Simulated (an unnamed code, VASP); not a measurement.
**Two plane-wave programs on BO2**

```xyz
6
Lattice="0.0000 2.7916 2.7916 2.7916 0.0000 2.7916 2.7916 2.7916 0.0000" Properties=species:S:1:pos:R:3 pbc="T T T"
B     0.0000    0.0000    0.0000
B     1.3958    1.3958    1.3958
O     3.4895    3.4895    3.4895
O     3.4895    2.0937    2.0937
O     2.0937    2.0937    3.4895
O     2.0937    3.4895    2.0937
```

Alike in both runs: task relaxation of cell and atoms; functional PBE; k mesh 6 × 6 × 6; occupations gaussian, width 0.1 eV; no spin polarisation.

|  | VASP | unnamed code |
| --- | --- | --- |
| version | VASP 6.6.1 | unnamed code |
| potentials or method | VASP PAW PBE potentials, release 64 (B, O), cutoff 600 eV | scalar-relativistic, plane waves, PAW |
| valence electrons in the cell | 30 | 30 |

```csv
,VASP,unnamed code,unnamed code less VASP
"gap on the k mesh at the Fermi level, each at its own relaxed structure (eV)",none,none,-
relaxed volume (Å³/atom),9.21,9.25,+0.034
relaxed length of the cell vector where the two differ most in proportion (Å),4.276,4.281,+0.0052
```

A gap of «none» marks a metal or a gap that the smearing closes.

Noted on VASP's run: the volume moved by over 15 %.
